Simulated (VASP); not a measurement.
The system is Be.

```xyz
8
Lattice="2.2751 3.5719 -0.0016 2.2414 -3.5508 0.0061 -1.1333 -0.0007 -4.3069" Properties=species:S:1:pos:R:3 pbc="T T T"
Be    1.1674   -1.7789   -1.1090
Be    2.2488   -0.0461   -1.0712
Be   -0.0545   -0.1379   -1.2253
Be    1.2199    1.7335   -1.1577
Be    2.1188   -1.6875   -3.1549
Be    3.4392   -0.0758   -3.2562
Be    1.2485    0.1983   -3.0705
Be    2.1444    1.8760   -3.1652
```

* Program: VASP 6.6.1
* Task: relaxation of cell and atoms
* Functional: PBEsol
* Potentials or basis: VASP PAW PBE potentials, release 64 (Be)
* Cutoff: 600 eV
* k mesh: 6 × 6 × 6
* Occupations: gaussian, width 0.1 eV
* Spin: no spin polarisation

At the start: pressure 3.6 GPa; volume 8.66 Å³/atom.

Task: How do energy, volume and symmetry change on relaxing?

Result: Over 33 steps the energy falls by 458.9 meV/atom and the volume is 7.85 Å³/atom (-9.3 %); space group P1 (No. 1, to 0.1 Å) before, P6_3/mmc (No. 194, to 0.1 Å).

Step by step:
```tsv
step	energy change (eV)	largest force (eV/Å)	pressure (GPa)	volume (Å³)
1	0.0000	2.6501	3.57	69.26
2	-0.7923	0.7637	-1.98	71.14
3	-0.8031	0.7757	-2.40	71.39
4	-0.9219	0.4022	-0.14	70.19
5	-0.9389	0.3835	1.20	69.57
6	-0.9773	0.2457	0.13	70.10
7	-1.0381	0.7195	-2.44	71.63
8	-1.0553	0.7435	-2.57	71.66
9	-1.1072	0.8033	-2.94	71.73
10	-1.1959	0.9000	-3.64	71.81
11	-1.2824	1.3538	-4.52	71.77
12	-1.3275	1.3686	-4.47	71.46
13	-1.3750	1.3849	-4.04	70.46
14	-1.4672	1.2453	-3.65	69.89
15	-1.6856	0.8977	-2.20	68.18
16	-1.8402	0.9102	2.38	64.79
17	-1.9676	0.7973	1.56	64.67
18	-2.2139	1.1137	0.58	64.23
19	-2.4253	1.0231	-0.54	64.36
20	-2.6722	0.9291	-1.52	64.54
21	-2.9282	0.6269	-0.50	63.77
22	-3.0209	0.8788	0.89	63.08
23	-3.2604	0.7545	0.52	62.96
24	-3.3149	0.8992	0.70	62.82
25	-3.4958	0.7107	-0.34	63.15
26	-3.5561	0.5401	-1.00	63.44
27	-3.6604	0.1942	-0.21	62.94
28	-3.6654	0.1438	0.07	62.81
29	-3.6700	0.0573	-0.03	62.84
30	-3.6700	0.0549	-0.04	62.85
31	-3.6709	0.0227	0.00	62.83
32	-3.6709	0.0194	0.02	62.82
33	-3.6710	0.0054	0.00	62.83
```

Final structure:
```cif
data_structure
_symmetry_space_group_name_H-M 'P 1'
_symmetry_Int_Tables_number 1
_cell_length_a 4.5187
_cell_length_b 4.5088
_cell_length_c 4.2192
_cell_angle_alpha 74.437
_cell_angle_beta 122.375
_cell_angle_gamma 120.070
_cell_volume 62.83
loop_
_atom_site_label
_atom_site_type_symbol
_atom_site_fract_x
_atom_site_fract_y
_atom_site_fract_z
_atom_site_occupancy
Be1 Be 0.04140 0.58298 0.24995 1
Be2 Be 0.54143 0.58300 0.25000 1
Be3 Be 0.04160 0.08292 0.25003 1
Be4 Be 0.54168 0.08307 0.25008 1
Be5 Be 0.45849 0.91704 0.74993 1
Be6 Be 0.95859 0.91696 0.74997 1
Be7 Be 0.45835 0.41703 0.74997 1
Be8 Be 0.95848 0.41699 0.75008 1
```

Caveat: the PAW data sets were made with another functional, which shifts forces and pressure a little.

Timing: the PBEsol cell relaxation behind this (8 atoms in its input) took 12 min of wall time on one MPI rank of Intel Xeon 6975P-C (Granite Rapids). The command was `mpirun -np 1 vasp_std > vasp.out`. The host was shared with other jobs, which can slow a run.
